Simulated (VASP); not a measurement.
## Ta3Ag: single point with LDA

Crystal: Ta3Ag.

```
Ta Ag
1.0
     4.06674    0.00000    0.00000
     0.00000    4.06674    0.00000
     0.00000    0.00000    4.06674
Ta Ag
3 1
Cartesian
  0.0000 0.0000 0.0000
  0.0000 2.0334 2.0334
  2.0334 0.0000 2.0334
  2.0334 2.0334 0.0000
```

- Program: VASP 6.6.1
- Task: single point
- Functional: LDA
- Potentials or basis: VASP PAW LDA potentials, release 64 (Ta_pv, Ag)
- Cutoff: 500 eV
- k mesh: 6 × 6 × 6
- Occupations: fermi-dirac, width 0.05 eV
- Spin: no spin polarisation
- Dipole correction: no
- Further INCAR settings: ALGO = Normal; EDIFF = 1e-06; NBANDS = 30

The pressure is 1.8 GPa and the band gap on the k mesh is zero (bands 22 and 23 overlap by 3.00 eV).

Levels at points of the mesh, in eV from the Fermi level:
```
           k point  band 18  band 19  band 20  band 21  band 22  band 23  band 24  band 25  band 26  band 27
(0.00, 0.00, 0.00)    -1.89    -1.89    -1.02    -1.02     2.73     2.73     2.73     3.23     3.23     3.23
(0.50, 0.00, 0.00)    -2.21    -1.70    -1.70     0.49     0.51     0.51     0.64     1.39     2.29     2.49
(0.50, 0.50, 0.00)    -2.06    -2.04    -1.28    -1.26    -1.26     0.81     0.81     1.78     1.78     1.82
(0.50, 0.50, 0.50)    -2.67     0.06     0.06     0.06     0.30     0.30     0.30     1.35     2.75     2.75
```

Wall time 31 s on 1 thread of Intel Xeon 8481C, on a shared host, peak memory 0.17 GiB.

Caveat: spin-orbit coupling is left out, which moves the levels of the heavy elements.
